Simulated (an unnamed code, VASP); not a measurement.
# Two plane-wave programs on TiO2

```
Ti O
1.0
     6.15358   -1.88347    0.00000
     6.15358    1.88347    0.00000
    -1.92833    0.00000    6.32897
Ti O
4 8
Direct
  0.90007 0.90007 0.28960
  0.19529 0.19529 0.28376
  0.09993 0.09993 0.71040
  0.80471 0.80471 0.71624
  0.36193 0.36193 0.29340
  0.26349 0.26349 0.65250
  0.86719 0.86719 0.99529
  0.73651 0.73651 0.34750
  0.94165 0.94165 0.63002
  0.13281 0.13281 0.00471
  0.63807 0.63807 0.70660
  0.05835 0.05835 0.36998
```

Alike in both runs: functional revPBE; k mesh 6 × 6 × 3; occupations fermi-dirac, width 0.05 eV; no spin polarisation.

|  | VASP | unnamed code |
| --- | --- | --- |
| version | VASP 6.6.1 | unnamed code |
| potentials or method | VASP PAW PBE potentials, release 64 (Ti_sv, O) | unnamed-code PAW |
| plane-wave cutoff (eV) | 520 | 420 |
| valence electrons in the cell | 96 | 96 |
| task | single point | band structure |

|  | VASP | unnamed code | unnamed code less VASP |
| --- | --- | --- | --- |
| gap on the k mesh at the Fermi level (eV) | 2.78 | 2.80 | +0.021 |
| least direct gap on the mesh (eV) | 2.92 | 2.94 | +0.020 |
| pressure (GPa) | 2.4 | 1.9 | -0.52 |
| traceless stress, the component that is largest in VASP (GPa) | -0.04 | -0.07 | -0.032 |
| rms of the force components (eV/Å) | 0.042 | 0.056 | +0.0141 |

VASP's potentials were made for PBE, not for revPBE. Atom by atom the forces differ by 0.018 eV/Å (rms over components). With one functional, cell and mesh, what is left measures potentials, basis and numerics.

Time and hardware:

- unnamed code: 12 s of wall time on 4 threads of an Arm Neoverse V2, started by `dft run input.yaml --threads 4 --pin off --max-ram 11264MiB --backend cpu --events-out ev --progress --plain --runs-dir out`.

Each run was timed once on a host shared with other jobs, which can slow it. A time includes anything else that the run computed. The unnamed code was a development build. These times show the scale of the cost.
